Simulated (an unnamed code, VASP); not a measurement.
**Two plane-wave programs on Bi**

The input INCAR:

```
SYSTEM = Bi
ALGO = Normal ; DIPOL = 0.5 0.5 0.500
EDIFF = 1E-7 ; ENCUT = 520
GGA = PE ; IDIPOL = 3
ISIF = 2 ; ISMEAR = -1
KPAR = 2 ; LASPH = .True.
LCHARG = .False. ; LDIPOL = .True.
LREAL = .False. ; LWAVE = .False.
NBANDS = 38 ; NELM = 80
PREC = Accurate ; SIGMA = 0.1
```

KPOINTS

```
k-points
0
Gamma
  12 8 1
  0 0 0
```

POSCAR

```
Bi
1.0
    3.5538908624      0.0000000000      0.0000000000
    0.0000000000      5.0259606567      0.0000000000
    0.0000000000      0.0000000000     21.3308000000
Bi
4
Direct
    0.2500000000      0.2500000000      0.3750436858
    0.7500000000      0.7500000000      0.4583478949
    0.2500000000      0.2500000000      0.5416521046
    0.7500000000      0.7500000000      0.6249563142
```

Input for the unnamed code:

```yaml
crystal:
  lattice:
    - [3.5538908624, 0.0, 0.0]
    - [0.0, 5.0259606567, 0.0]
    - [0.0, 0.0, 21.3308]
  atoms:
    - { symbol: Bi, position: [0.25, 0.25, 0.3750436858] }
    - { symbol: Bi, position: [0.75, 0.75, 0.4583478949] }
    - { symbol: Bi, position: [0.25, 0.25, 0.5416521046] }
    - { symbol: Bi, position: [0.75, 0.75, 0.6249563142] }
kpoints:
  mp_grid: { grid: [12, 8, 1] }
scf:
  occupations: { method: fermi_dirac, width: 0.1 }
hamiltonian:
  xc: pbe
  pseudopotentials: { kind: paw }
output:
  forces: true
  stress: true
  eigenvalues: true
  populations: true
efield:
  axis: 3
  amplitude: 0
  dipole_correction: true
```

Alike in both runs: task single point; functional PBE; k mesh 12 × 8 × 1; occupations fermi-dirac, width 0.1 eV; no spin polarisation.

|  | VASP | unnamed code |
| --- | --- | --- |
| version | VASP 6.6.1 | unnamed code |
| potentials or method | VASP PAW PBE potentials, release 64 (Bi_d) | PAW with the unnamed code's default frozen-core files, scalar-relativistic |
| plane-wave cutoff (eV) | 520 | 420 |
| valence electrons in the cell | 60 | 60 |

|  | VASP | unnamed code | unnamed code less VASP |
| --- | --- | --- | --- |
| rms of the force components (eV/Å) | 0.218 | 0.218 | +0.0005 |

Atom by atom the forces differ by 0.000 eV/Å (rms over components). The functional is the same, so the differences come from potentials, cutoffs and numerics.

Neither program's run includes spin-orbit coupling.

Cost of the runs:

|  | unnamed code | VASP |
| --- | --- | --- |
| wall time | 24 s | not given |
| run on | 2 threads | 2 cores (one MPI rank each) |
| processor | Arm Neoverse V1 | Intel Xeon Platinum 8488C (Sapphire Rapids) |
| launch command | `dft run input.yaml --threads 2 --pin off --max-ram 4096MiB --backend cpu --events-out ev --progress --plain --runs-dir out` | `mpirun -np 2 vasp_std > vasp.out` |

Each time is that of a single run on a shared host, so it is rough. A run may also have computed things that aren't shown. The unnamed code was a development build. These times show the scale of the cost.
